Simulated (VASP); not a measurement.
Here is a VASP 6.6.1 calculation.

Contents of INCAR:

```
SYSTEM = CeO
PREC = Accurate ; ENCUT = 600
EDIFF = 1E-6 ; ISMEAR = 0
SIGMA = 0.05 ; LREAL = .False.
LASPH = .True. ; NELM = 200
ALGO = Normal ; ISIF = 2
LWAVE = .False. ; LCHARG = .False.
ISPIN = 2 ; MAGMOM = 0.14 -0.01
LORBIT = 11 ; LMAXMIX = 6
LDAU = .True. ; LDAUTYPE = 2
LDAUL = 3 -1 ; LDAUU = 2 0
LDAUJ = 0 0 ; LDAUPRINT = 1
GGA = CA ; NBANDS = 20
GGA_COMPAT = .False.
```

File KPOINTS:

```
Automatic mesh
0
Gamma
  7 7 7
  0 0 0
```

File POSCAR:

```
CeO
1.0
    0.0000000000      2.4259607300      2.4259607300
    2.4259607300      0.0000000000      2.4259607300
    2.4259607300      2.4259607300      0.0000000000
Ce O
1 1
Direct
    0.5000000000      0.5000000000      0.5000000000
    0.0000000000      0.0000000000      0.0000000000
```

Potentials or basis: VASP PAW LDA potentials, release 64 (Ce, O).

The run is started by

```console
$ cat potpaw_LDA.64/Ce/POTCAR potpaw_LDA.64/O/POTCAR > POTCAR
$ mpirun -np 1 vasp_std > vasp.out
```

Task: What does it give for the pressure?

Result: 5.1 GPa.

Task: Estimate the net moment.

Result: 0.00 μB per cell.

Task: What does it give for the band gap on the k mesh?

Result: Zero (filled and empty bands overlap).

Eigenvalues of the final occupation matrices:
| site | spin | trace | eigenvalues |
| --- | --- | --- | --- |
| site 1 f | 1 | 0.52 | 0.03 0.03 0.03 0.09 0.09 0.09 0.18 |
| site 1 f | 2 | 0.52 | 0.03 0.03 0.03 0.09 0.09 0.09 0.18 |

Caveat: the magnetic or orbital state may not be the lowest; the cell stands under pressure; spin-orbit coupling is left out, which moves the levels of the heavy elements.

Run time: the LDA+U single point behind this (2 atoms in its input) took 40 s of wall time on one MPI rank of Intel Xeon (Emerald Rapids). The host was shared with other jobs.
